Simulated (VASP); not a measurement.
# BaTiO3 (Pm-3m) in VASP: single point with LDA

Aim: the single point of BaTiO3 with LDA.

Everything below comes from runs of VASP 6.6.1. Logs are shortened: lines on timing, memory, paths and dates and some standing lists are left out, and cuts for length are marked.

**1. The cell of the first run**

It takes space group Pm-3m (No. 221, cubic). The conventional cell has a = 3.935 Å, b = 3.935 Å, c = 3.935 Å, α = 90.00°, β = 90.00°, γ = 90.00°. Ba (site symmetry m-3m) has 12 O at 2.78 Å and 8 Ti at 3.41 Å within 3.7 Å. Ti (site symmetry m-3m) has 6 O at 1.97 Å within 2.6 Å. O (site symmetry 4/mmm) has 2 Ti at 1.97 Å within 2.6 Å.

**2. Single point, LDA**

INCAR

```
SYSTEM = BaTiO3
PREC = Accurate
ENCUT = 600
EDIFF = 1E-6
ISMEAR = 0
SIGMA = 0.02
LREAL = .False.
LASPH = .True.
NELM = 120
ALGO = Normal
ISIF = 2
LWAVE = .False.
LCHARG = .False.
GGA = CA
NBANDS = 28
GGA_COMPAT = .False.
```

KPOINTS

```
regular mesh
0
Gamma
  8 8 8
  0 0 0
```

POSCAR

```
BaTiO3
1.0
    3.9351220008      0.0000000000      0.0000000000
    0.0000000000      3.9351220008      0.0000000000
    0.0000000000      0.0000000000      3.9351220008
Ba Ti O
1 1 3
Direct
    0.0000000000      0.0000000000      0.0000000000
    0.5000000000      0.5000000000      0.5000000000
    0.5000000000      0.5000000000      0.0000000000
    0.0000000000      0.5000000000      0.5000000000
    0.5000000000      0.0000000000      0.5000000000
```

Potentials or basis: VASP PAW LDA potentials, release 64 (Ba_sv, Ti_sv, O).

Command:

```console
> cat potpaw_LDA.64/Ba_sv/POTCAR potpaw_LDA.64/Ti_sv/POTCAR potpaw_LDA.64/O/POTCAR > POTCAR
> mpirun -np 1 vasp_std > vasp.out
```

OUTCAR:

```text
SYSTEM = BaTiO3
   PREC = Accurate
   ENCUT = 600
   EDIFF = 1E-6
   ISMEAR = 0
   LREAL = .False.
   LASPH = .True.
   NELM = 120
   ISIF = 2
   GGA = CA

 ion  position               nearest neighbor table
   1  0.000  0.000  0.000-   3 2.78   4 2.78   5 2.78   4 2.78   5 2.78   3 2.78   4 2.78   4 2.78
                             3 2.78   5 2.78   5 2.78   3 2.78   2 3.41   2 3.41   2 3.41   2 3.41
   2  0.500  0.500  0.500-   3 1.97   4 1.97   5 1.97   3 1.97   5 1.97   4 1.97   1 3.41   1 3.41
                             1 3.41   1 3.41   1 3.41   1 3.41   1 3.41   1 3.41
   3  0.500  0.500  0.000-   2 1.97   2 1.97   1 2.78   1 2.78   1 2.78   1 2.78
   4  0.000  0.500  0.500-   2 1.97   2 1.97   1 2.78   1 2.78   1 2.78   1 2.78
   5  0.500  0.000  0.500-   2 1.97   2 1.97   1 2.78   1 2.78   1 2.78   1 2.78

  LATTYP: Found a simple cubic cell.
 ALAT       =     3.9351220008

  Lattice vectors:

 A1 = (   3.9351220008,   0.0000000000,   0.0000000000)
 A2 = (   0.0000000000,   3.9351220008,   0.0000000000)
 A3 = (   0.0000000000,   0.0000000000,   3.9351220008)

Analysis of symmetry for initial positions (statically):
=====================================================================
 Subroutine PRICEL returns:
 Original cell was already a primitive cell.

 Routine SETGRP: Setting up the symmetry group for a
 simple cubic supercell.

 Subroutine GETGRP returns: Found 48 space group operations
 (whereof 48 operations were pure point group operations)
 out of a pool of 48 trial point group operations.

The static configuration has the point symmetry O_h .

Analysis of symmetry for dynamics (positions and initial velocities):
=====================================================================
 Subroutine PRICEL returns:
 Original cell was already a primitive cell.

 Routine SETGRP: Setting up the symmetry group for a
 simple cubic supercell.

 Subroutine GETGRP returns: Found 48 space group operations
 (whereof 48 operations were pure point group operations)
 out of a pool of 48 trial point group operations.

The dynamic configuration has the point symmetry O_h .

 Subroutine INISYM returns: Found 48 space group operations
 (whereof 48 operations are pure point group operations),
 and found     1 'primitive' translations

----------------------------------------------------------------------------------------

                                     Primitive cell

  volume of cell :      60.9361

  direct lattice vectors                    reciprocal lattice vectors
     3.935122001  0.000000000  0.000000000     0.254121727  0.000000000  0.000000000
     0.000000000  3.935122001  0.000000000     0.000000000  0.254121727  0.000000000
     0.000000000  0.000000000  3.935122001     0.000000000  0.000000000  0.254121727

  length of vectors
     3.935122001  3.935122001  3.935122001     0.254121727  0.254121727  0.254121727

  position of ions in fractional coordinates (direct lattice)
     0.000000000  0.000000000  0.000000000
     0.500000000  0.500000000  0.500000000
     0.500000000  0.500000000  0.000000000
     0.000000000  0.500000000  0.500000000
     0.500000000  0.000000000  0.500000000

  ion indices of the primitive-cell ions
   primitive index   ion index
                 1           1
                 2           2
                 3           3
                 4           4
                 5           5

----------------------------------------------------------------------------------------

 KPOINTS: regular mesh

Automatic generation of k-mesh.
 Grid dimensions read from file:
 generate k-points for:    8    8    8

 Generating k-lattice:

  Cartesian coordinates                     Fractional coordinates (reciprocal lattice)
     0.031765216  0.000000000  0.000000000     0.125000000  0.000000000  0.000000000
     0.000000000  0.031765216  0.000000000     0.000000000  0.125000000  0.000000000
     0.000000000  0.000000000  0.031765216     0.000000000  0.000000000  0.125000000

  Length of vectors
     0.031765216  0.031765216  0.031765216

  Shift w.r.t. Gamma in fractional coordinates (k-lattice)
     0.000000000  0.000000000  0.000000000

 Subroutine IBZKPT returns following result:
 ===========================================

 Found     35 irreducible k-points:

 Following reciprocal coordinates:
            Coordinates               Weight
  0.000000  0.000000  0.000000      1.000000
  0.125000  0.000000  0.000000      6.000000
  0.250000  0.000000  0.000000      6.000000
  0.375000  0.000000  0.000000      6.000000
  0.500000  0.000000  0.000000      3.000000
  0.125000  0.125000  0.000000     12.000000
[... 16 lines left out ...]
  0.375000  0.375000  0.125000     24.000000
  0.500000  0.375000  0.125000     24.000000
 [... further k-points ...]
   k-points           NKPTS =     35   k-points in BZ     NKDIM =     35   number of bands    NBANDS=     28
   number of dos      NEDOS =    301   number of ions     NIONS =      5
   total plane-waves  NPLWV =  32768
   dimension x,y,z NGX =    32 NGY =   32 NGZ =   32
   dimension x,y,z NGXF=    64 NGYF=   64 NGZF=   64
   ions per type =               1   1   3
   NGX,Y,Z   is equivalent  to a cutoff of  13.52, 13.52, 13.52 a.u.
   NGXF,Y,Z  is equivalent  to a cutoff of  27.04, 27.04, 27.04 a.u.
 SYSTEM =  BaTiO3
   PREC   = accura    normal or accurate (medium, high low for compatibility)
   ISTART =      0    job   : 0-new  1-cont  2-samecut
   ICHARG =      2    charge: 1-file 2-atom 10-const
   ISPIN  =      1    spin polarized calculation?
   LNONCOLLINEAR =      F non collinear calculations
   LSORBIT =      F    spin-orbit coupling
   LASPH  =      T    aspherical Exc in radial PAW
   ENCUT  =  600.0 eV  44.10 Ry    6.64 a.u.   7.86  7.86  7.86*2*pi/ulx,y,z
   NELM   =    120;   NELMIN=  2; NELMDL= -5     # of ELM steps
   EDIFF  = 0.1E-05   stopping-criterion for ELM
   LREAL  =      F    real-space projection
   EDIFFG = 0.1E-04   stopping-criterion for IOM
   NSW    =      0    number of steps for IOM
   IBRION =     -1    ionic relax: 0-MD 1-quasi-New 2-CG
   NFREE  =      0    steps in history (QN), initial steepest desc. (CG)
   ISIF   =      2    stress and relaxation
   ISYM   =      2    0-nonsym 1-usesym 2-fastsym
   POTIM  = 0.5000    time-step for ionic-motion
   TEBEG  =    0.0;   TEEND  =   0.0 temperature during run
   PSTRESS=    0.0 pullay stress
   NELECT =      40.0000    total number of electrons
   NUPDOWN=      -1.0000    fix difference up-down
   EMIN   =  10.00;   EMAX   =-10.00  energy-range for DOS
   EFERMI =   0.00;   METHOD = LEGACY
   ISMEAR =     0;   SIGMA  =   0.02  broadening in eV -4-tet -1-fermi 0-gaus
   EFERMI_NEDOS =   21; number of points for ismear=-14 and -15
   IALGO  =     38    algorithm
   IMIX   =      4    mixing-type and parameters
     AMIX     =   0.40;   BMIX     =  1.00
     AMIX_MAG =   1.60;   BMIX_MAG =  1.00
  volume/ion in A,a.u.               =      12.19        82.24
  Fermi-wavevector in a.u.,A,eV,Ry     =   1.422776  2.688657 27.542171  2.024292
  Thomas-Fermi vector in A             =   2.543444
   LORBIT       =      0    0 simple, 1 ext, 2 COOP (PROOUT), +10 PAW based schemes
   GGA     = CA    functional components
   LHFCALC =     F    Hartree Fock is set to
   AEXX    =    0.0000 exact exchange contribution
   IVDW    =     0    specifies the selected vdW correction
   LEPSILON=     F    determine dielectric tensor
   LRPA    =     F    only Hartree local field effects (RPA)
 non-spin polarized calculation
 Gauss-broadening in eV      SIGMA  =   0.02
  energy-cutoff  :      600.00
  volume of cell :       60.94
 maximum number of plane-waves:      2048
 NGX is ok and might be reduce to    32
   NGX = 15   NGY = 15   NGZ = 15

 number of electron      39.9999974 magnetization

 Free energy of the ion-electron system (eV)
  ---------------------------------------------------
  ext. energy  EPLUGINS =         0.00000000
  ---------------------------------------------------
  free energy    TOTEN  =       -44.15684160 eV

  energy without entropy =      -44.15684160  energy(sigma->0) =      -44.15684160

 E-fermi :   4.0114     XC(G=0): -11.9997

 val. band max:        3.9311056095   @ k =   0.5000   0.5000   0.5000
 cond. band min:       5.6820349981   @ k =   0.0000   0.0000   0.0000
 fundamental gap:      1.7509293887
 Fermi energy:         4.0113836300

 k-point     1 :       0.0000    0.0000    0.0000
  band No.  band energies     occupation
      1     -51.7400      2.00000
      2     -28.3864      2.00000
      3     -28.3864      2.00000
      4     -28.3864      2.00000
      5     -20.6248      2.00000
      6     -12.7606      2.00000
[... 20 lines left out ...]
     27       8.8878      0.00000
     28      11.7144      0.00000

 k-point     2 :       0.1250    0.0000    0.0000
  band No.  band energies     occupation
      1     -51.7398      2.00000
      2     -28.3967      2.00000
      3     -28.3859      2.00000
      4     -28.3859      2.00000
      5     -20.6016      2.00000
      6     -12.7816      2.00000
[... 20 lines left out ...]
     27       9.2256      0.00000
     28      12.1012      0.00000

 k-point     3 :       0.2500    0.0000    0.0000
  band No.  band energies     occupation
      1     -51.7392      2.00000
      2     -28.4215      2.00000
      3     -28.3849      2.00000
      4     -28.3849      2.00000
      5     -20.5446      2.00000
      6     -12.8956      2.00000
[... 20 lines left out ...]
     27      10.1148      0.00000
     28      12.5086      0.00000

 k-point     4 :       0.3750    0.0000    0.0000
  band No.  band energies     occupation
      1     -51.7387      2.00000
      2     -28.4461      2.00000
      3     -28.3839      2.00000
      4     -28.3839      2.00000
      5     -20.4860      2.00000
      6     -13.0546      2.00000
[... 578 lines left out ...]
     27      12.5189      0.00000
     28      12.7433      0.00000

 k-point    23 :       0.3750    0.3750    0.1250
  band No.  band energies     occupation
      1     -51.7373      2.00000
      2     -28.4417      2.00000
      3     -28.4410      2.00000
      4     -28.3914      2.00000
      5     -20.3803      2.00000
      6     -12.5346      2.00000
[... 20 lines left out ...]
     27      12.4616      0.00000
     28      13.1104      0.00000

 k-point    24 :       0.5000    0.3750    0.1250
  band No.  band energies     occupation
      1     -51.7371      2.00000
      2     -28.4512      2.00000
      3     -28.4407      2.00000
      4     -28.3910      2.00000
      5     -20.3644      2.00000
      6     -12.4735      2.00000
[... 20 lines left out ...]
     27      12.3255      0.00000
     28      13.2517      0.00000

 [... further k-points ...]

------------------------ aborting loop because EDIFF is reached ----------------------------------------

  FORCE on cell =-STRESS in cart. coord.  units (eV):
  Direction    XX          YY          ZZ          XY          YZ          ZX
  --------------------------------------------------------------------------------------
  -------------------------------------------------------------------------------------
  Total        0.8606900      0.8606900      0.8606900      0.0000000     -0.0000000      0.0000000
  in kB       22.6299059     22.6299059     22.6299059      0.0000000     -0.0000000      0.0000000
  external PRESSURE =      22.6299059 kB  Pullay stress =       0.0000000 kB

 VOLUME and BASIS-vectors are now :
 -----------------------------------------------------------------------------
  energy-cutoff  :      600.00
  volume of cell :       60.94
      direct lattice vectors                 reciprocal lattice vectors
     3.935122001  0.000000000  0.000000000     0.254121727  0.000000000  0.000000000
     0.000000000  3.935122001  0.000000000     0.000000000  0.254121727  0.000000000
     0.000000000  0.000000000  3.935122001     0.000000000  0.000000000  0.254121727

 POSITION                                       TOTAL-FORCE (eV/Angst)
 -----------------------------------------------------------------------------------
      0.00000      0.00000      0.00000         0.000000      0.000000      0.000000
      1.96756      1.96756      1.96756         0.000000      0.000000      0.000000
      1.96756      1.96756      0.00000         0.000000      0.000000      0.000000
      0.00000      1.96756      1.96756         0.000000      0.000000      0.000000
      1.96756      0.00000      1.96756         0.000000      0.000000      0.000000
 -----------------------------------------------------------------------------------
    total drift:                                0.000000     -0.000000     -0.000000

  FREE ENERGIE OF THE ION-ELECTRON SYSTEM (eV)
  ---------------------------------------------------
  free  energy   TOTEN  =       -44.1568415985 eV

  energy  without entropy=      -44.1568415985  energy(sigma->0) =      -44.15684160
```

Run time: 86 s. Hardware: 1 thread of Intel Xeon 8481C, shared host; peak memory 0.2 GiB.

Results:

| Quantity | Value |
| --- | --- |
| Free energy | -44.1568 eV |
| Pressure | 2.3 GPa |
| Band gap on the k mesh | 1.75 eV (least direct gap 1.84 eV) |

Caveat: spin-orbit coupling is left out, which moves the levels of the heavy elements. A k mesh can miss the band edges.
